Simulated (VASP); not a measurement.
## Si3IrRu: single point with PBE

Crystal: Si3IrRu.

```xyz
5
Lattice="4.5455 0.0000 0.0000 0.0000 4.5455 0.0000 0.0000 0.0000 4.5506" Properties=species:S:1:pos:R:3 pbc="T T T"
Si    0.0000    0.0000    2.2753
Si    2.2727    0.0000    0.0000
Si    0.0000    2.2727    0.0000
Ru    2.2727    2.2727    2.2753
Ir    0.0000    0.0000    0.0000
```

The cell was generated, and may not be a known phase.

```
Program                : VASP 6.6.1
Task                   : single point
Functional             : PBE
Potentials or basis    : VASP PAW PBE potentials, release 64 (Si, Ru_pv, Ir)
Cutoff                 : 500 eV
k mesh                 : 4 × 4 × 4
Occupations            : gaussian, width 0.2 eV
Spin                   : no spin polarisation
Dipole correction      : no
Further INCAR settings : ALGO = Normal; EDIFF = 1e-06; NBANDS = 26
```

| Property | Result |
| --- | --- |
| Pressure | 0.8 GPa |
| Band gap on the k mesh | zero (an odd number of electrons rules out a gap without spin polarisation) |

Stress tensor (GPa, compression positive):
```
0.90 0.00 0.00
0.00 0.90 0.00
0.00 0.00 0.71
```

Levels at points of the mesh, in eV from the Fermi level:
```tsv
k point	band 14	band 15	band 16	band 17	band 18	band 19	band 20	band 21	band 22	band 23
(0.00, 0.00, 0.00)	-1.53	-0.45	-0.45	-0.45	-0.35	1.36	1.36	1.36	1.41	1.41
(0.50, 0.00, 0.00)	-0.97	-0.58	-0.05	0.23	0.23	0.51	0.96	1.79	1.80	2.31
(0.50, 0.50, 0.00)	-0.68	-0.68	-0.54	-0.32	-0.14	-0.14	0.00	2.24	3.55	3.55
(0.00, 0.00, 0.50)	-0.97	-0.58	-0.04	0.23	0.23	0.52	0.96	1.79	1.79	2.31
(0.50, 0.00, 0.50)	-0.68	-0.68	-0.53	-0.32	-0.13	-0.13	0.00	2.25	3.55	3.55
(0.50, 0.50, 0.50)	-0.21	-0.21	-0.11	-0.11	-0.11	0.10	0.10	0.10	4.52	4.52
```

Run time: 34 s on 1 thread of Intel(R) Xeon(R) Platinum 8559C (Emerald Rapids), on a shared host, peak memory 0.22 GiB.

Caveat: spin-orbit coupling is left out, which moves the levels of the heavy elements.
